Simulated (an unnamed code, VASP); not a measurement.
**One calculation of MnO, two programs**

INCAR

```
ALGO = Normal ; EDIFF = 1E-6
EDIFFG = -0.01 ; ENCUT = 600
GGA = PS ; IBRION = 2
ISIF = 3 ; ISMEAR = -1
ISPIN = 2 ; IVDW = 13
LASPH = T ; LCHARG = F
LMAXMIX = 4 ; LORBIT = 11
LREAL = F ; LWAVE = F
MAGMOM = 4 0 ; NELM = 150
NSW = 60 ; PREC = Accurate
SIGMA = 0.05
```

File KPOINTS:

```
k-points
0
Gamma
  10 10 10
```

File POSCAR:

```
MnO
1.0
    0.0000000000      2.2239077028      2.2239077028
    2.2239077028      0.0000000000      2.2239077028
    2.2239077028      2.2239077028      0.0000000000
Mn O
1 1
Direct
    0.0000000000      0.0000000000      0.0000000000
    0.5000000000      0.5000000000      0.5000000000
```

Contents of input.yaml:

```yaml
crystal:
  lattice:
    - [0.0, 2.2239077028, 2.2239077028]
    - [2.2239077028, 0.0, 2.2239077028]
    - [2.2239077028, 2.2239077028, 0.0]
  atoms:
    - { symbol: Mn, position: [0.0, 0.0, 0.0], spin: 4.0 }
    - { symbol: O, position: [0.5, 0.5, 0.5] }
hamiltonian:
  xc: pbesol
  pseudopotentials: { kind: paw }
  dispersion: d4
magnetization:
  spin_polarized: true
kpoints:
  mp_grid: { grid: [10, 10, 10] }
scf:
  occupations: { method: fermi_dirac, width: 0.05 }
output:
  forces: true
  stress: true
relax:
  f_tol: 0.01
  max_steps: 40
  cell: { stress_tol: 0.05 }
```

Alike in both runs: task relaxation of cell and atoms; functional PBEsol; dispersion D4; k mesh 10 × 10 × 10; occupations fermi-dirac, width 0.05 eV; collinear spin.

|  | VASP | unnamed code |
| --- | --- | --- |
| version | VASP 6.6.1 | unnamed code |
| potentials or method | VASP PAW PBE potentials, release 64 (Mn_pv, O) | unnamed-code PAW |
| plane-wave cutoff (eV) | 600 | 420 |
| valence electrons in the cell | 19 | 21 |

VASP gave:

```
net moment per atom (μB)                                                      : 2.19
size of the moment on the site where the two differ most (μB)                 : 4.02
relaxed volume (Å³/atom)                                                      : 9.97
relaxed length of the cell vector where the two differ most in proportion (Å) : 3.044
```

Task: Estimate the unnamed code's values.

Result: net moment per atom (μB): 2.28; size of the moment on the site where the two differ most (μB): 3.86; relaxed volume (Å³/atom): 10.44; relaxed length of the cell vector where the two differ most in proportion (Å): 3.091.

VASP's potentials were made for PBE, not for PBEsol. Site moments also hang on the region over which each program counts them. VASP's potentials hold 19 valence electrons a cell and the unnamed code's 21, so a difference there can come from the potentials and not from the codes.

Noted on the unnamed code's run: the plane-wave basis is chosen anew once the cell has moved, so the energies of steps on either side of that aren't comparable.

Cost of the runs:

- unnamed code: 27 s of wall time on 2 threads of an Arm Neoverse V1, started by `dft run input.yaml --threads 2 --pin off --max-ram 5632MiB --backend cpu --events-out ev --progress --plain --runs-dir out`.

Each run was timed once on a shared host, so it is rough. The unnamed code's time covers its whole relaxation, of 17 steps. The unnamed code was a development build. These times show the scale of the cost.
